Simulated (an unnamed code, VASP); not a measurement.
Ca2C in VASP and in the unnamed code

```
Ca C
1.0
     3.29256    0.00000    0.00000
    -1.64628    2.85144    0.00000
     0.00000    0.00000   12.80671
Ca C
4 2
Direct
  0.33333 0.66667 0.62750
  0.66667 0.33333 0.12750
  0.33333 0.66667 0.87250
  0.66667 0.33333 0.37250
  0.33333 0.66667 0.25000
  0.66667 0.33333 0.75000
```

Alike in both runs: task relaxation of cell and atoms; functional PBE; k mesh 6 × 6 × 2; occupations gaussian, width 0.1 eV; no spin polarisation.

```csv
,VASP,unnamed code
version,VASP 6.6.1,unnamed code
potentials or method,"VASP PAW PBE potentials, release 64 (Ca_sv, C), cutoff 600 eV","scalar-relativistic, plane waves, PAW"
valence electrons in the cell,48,48
```

```tsv
	VASP	unnamed code	unnamed code less VASP
gap on the k mesh at the Fermi level, each at its own relaxed structure (eV)	none	none	-
relaxed volume (Å³/atom)	25.98	25.77	-0.215
relaxed length of the cell vector where the two differ most in proportion (Å)	13.401	13.343	-0.0577
```

A gap of «none» marks a metal or a gap that the smearing closes.

The k mesh is coarse, so the values compare programs but aren't converged. Noted on VASP's run: the volume moved by over 15 %.

Cost of the runs:

|  | VASP | unnamed code |
| --- | --- | --- |
| wall time | not given | 13 s |
| run on | 1 core | 1 thread |
| processor | Intel Xeon 8259CL | Intel Xeon 6975P-C (Granite Rapids) |
| launch command | `mpirun -np 1 vasp_std > vasp.out` | `dft run input.yaml --threads 1 --pin off --max-ram 2560MiB --backend cpu --events-out ev --progress --plain --runs-dir out` |

Each run was timed once on a shared host, so it is rough. The unnamed code's time covers its whole relaxation, of 7 steps. The unnamed code was a development build. These times show the scale of the cost.
